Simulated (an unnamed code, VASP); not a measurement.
**HfO2 in VASP and in the unnamed code**

The input INCAR:

```
SYSTEM = HfO2
  PREC = Accurate
  ENCUT = 520
  EDIFF = 1E-7
  ISMEAR = 0
  SIGMA = 0.05
  LREAL = .False.
  LASPH = .True.
  NELM = 100
  ALGO = Normal
  ISIF = 2
  LWAVE = .False.
  LCHARG = .False.
  GGA = PE
  NBANDS = 31
```

The input KPOINTS:

```
Automatic mesh
0
Gamma
  6 6 4
  0 0 0
```

Contents of POSCAR:

```
HfO2
1.0
    3.6043048131      0.0000000000      0.0000000000
    0.0000000000      3.6043048131      0.0000000000
    0.0000000000      0.0000000000      5.2639671549
Hf O
2 4
Direct
    0.5000000000      0.3751492942      0.5854868556
    0.0000000000      0.0000000000      0.0000000000
    0.0000000000      0.5000000000      0.6932521152
    0.5000000000      0.0000000000      0.8067478848
    0.5000000000      0.0000000000      0.3067478848
    0.0000000000      0.5000000000      0.1932521152
```

Input for the unnamed code:

```yaml
crystal:
  lattice:
    - [3.6043048131, 0.0, 0.0]
    - [0.0, 3.6043048131, 0.0]
    - [0.0, 0.0, 5.2639671549]
  atoms:
    - { symbol: Hf, position: [0.5, 0.3751492942, 0.5854868556] }
    - { symbol: Hf, position: [0.0, 0.0, 0.0] }
    - { symbol: O, position: [0.0, 0.5, 0.6932521152] }
    - { symbol: O, position: [0.5, 0.0, 0.8067478848] }
    - { symbol: O, position: [0.5, 0.0, 0.3067478848] }
    - { symbol: O, position: [0.0, 0.5, 0.1932521152] }
basis:
  ecutwfc: 420
kpoints:
  mp_grid: { grid: [6, 6, 4] }
hamiltonian:
  xc: pbe
scf:
  occupations: { method: gaussian, width: 0.05 }
output:
  forces: true
  stress: true
  eigenvalues: true
```

Alike in both runs: task single point; functional PBE; k mesh 6 × 6 × 4; occupations gaussian, width 0.05 eV; no spin polarisation.

|  | VASP | unnamed code |
| --- | --- | --- |
| version | VASP 6.6.1 | unnamed code |
| potentials or method | VASP PAW PBE potentials, release 64 (Hf_pv, O) | scalar-relativistic, plane waves, PAW |
| plane-wave cutoff (eV) | 520 | 420 |
| valence electrons in the cell | 44 | 76 |

|  | VASP | unnamed code | unnamed code less VASP |
| --- | --- | --- | --- |
| gap on the k mesh at the Fermi level (eV) | 2.82 | 2.88 | +0.056 |
| least direct gap on the mesh (eV) | 3.19 | 3.24 | +0.049 |
| pressure (GPa) | 18.0 | 20.7 | +2.71 |
| traceless stress, the component that is largest in VASP (GPa) | -14.39 | -14.36 | +0.034 |
| rms of the force components (eV/Å) | 3.535 | 3.549 | +0.0135 |

Atom by atom the forces differ by 0.045 eV/Å (rms over components). VASP's potentials hold 44 valence electrons a cell and the unnamed code's 76, so a difference there can come from the potentials and not from the codes.

Neither program's run includes spin-orbit coupling.

How long it took:

|  | VASP | unnamed code |
| --- | --- | --- |
| wall time | not given | 6.3 s |
| run on | 1 core | 2 threads |
| processor | Intel Xeon 8259CL | Intel Xeon Platinum 8488C (Sapphire Rapids) |
| launch command | `mpirun -np 1 vasp_std > vasp.out` | `dft run input.yaml --threads 2 --pin off --max-ram 5120MiB --backend cpu --events-out ev --progress --plain --runs-dir out` |

Each run was timed once on a shared host, so it is rough. A time includes anything else that the run computed. The unnamed code was a development build.
